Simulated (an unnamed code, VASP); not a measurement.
## CoO: VASP and the unnamed code over several settings

```
CELL_PARAMETERS angstrom
1.60222 0.92504 2.56647
-1.60222 0.92504 2.56647
0.00000 -1.85008 2.56647
ATOMIC_POSITIONS crystal
Co 0.99898 0.99898 0.99898
O 0.75102 0.75102 0.75102
```

Single points on this cell with VASP 6.6.1 and the unnamed code. Each row is one pair of runs. Alike in all rows: spin: collinear, typed start; k mesh: 10 × 10 × 10; smearing: fermi-dirac, width 0.05 eV.

```tsv
level	VASP's potentials, cutoff	unnamed code's potentials, cutoff	gap on the k mesh at the Fermi level (eV), VASP	gap on the k mesh at the Fermi level (eV), the unnamed code	pressure (GPa), VASP	pressure (GPa), the unnamed code	net moment per atom (μB), VASP	net moment per atom (μB), the unnamed code
PBE	VASP PAW PBE potentials, release 64 (Co_sv, O), 700 eV	unnamed-code PAW, 420 eV	none	?	-0.9	?	1.38	?
PBEsol	VASP PAW PBE potentials, release 64 (Co_sv, O), 700 eV	unnamed-code PAW, 420 eV	none	none	-8.8	-7.9	1.39	1.39
r2SCAN	VASP PAW PBE potentials, release 64 (Co_sv, O), 770 eV	unnamed-code PAW, 500 eV	0.10	0.10	3.7	4.1	1.50	1.50
```

Q: Fill in what the unnamed code gave in row 1.

A: gap on the k mesh at the Fermi level (eV): none; pressure (GPa): -0.1; net moment per atom (μB): 1.38.

A gap of «none» marks a metal or a gap that the smearing closes.

Noted on the unnamed code's runs: the magnetic or orbital state may not be the lowest.

Wall times: PBEsol single point in the unnamed code, 6 s on 2 threads. Between them, the runs used 1 to 2 threads of various Arm Neoverse and Intel Xeon processors. The hosts were shared, so the times are rough. The unnamed code was a development build.
